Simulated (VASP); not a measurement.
# Cu: single point with LDA

The system is Cu.

```
Cu
1.0
    -1.37437    1.37437    1.33080
     1.37437   -1.37437    1.33080
     1.37437    1.37437   -1.33080
Cu
1
Direct
  0.00000 0.00000 0.00000
```

```json
{"Program": "VASP 6.6.1", "Task": "single point", "Functional": "LDA", "Potentials or basis": "VASP PAW LDA potentials, release 64 (Cu)", "Cutoff": "520 eV", "k mesh": "24 × 24 × 24", "Occupations": "gaussian, width 0.15 eV", "Spin": "no spin polarisation"}
```

```yaml
Pressure: 20.0 GPa
Band_gap_on_the_k_mesh: zero (an odd number of electrons rules out a gap without spin polarisation)
```

Levels at points of the mesh, in eV from the Fermi level:
```csv
k point,band 3,band 4,band 5,band 6,band 7,band 8,band 9,band 10
"(0.00, 0.00, 0.00)",-3.70,-3.70,-2.54,-2.37,26.33,26.33,27.18,31.23
"(0.50, 0.00, 0.00)",-2.47,-2.25,-1.51,-0.94,5.37,18.52,19.14,23.16
"(0.50, 0.50, 0.00)",-2.62,-2.35,-1.53,-1.22,4.99,19.40,20.21,24.00
"(0.50, 0.50, 0.50)",-1.74,-1.74,-1.70,8.41,8.41,9.77,14.61,15.21
```

It took 74 s on 1 thread of AMD EPYC 7R13 Processor (Zen 3), on a shared host, peak memory 0.19 GiB.

Caveat: the cell stands under pressure.
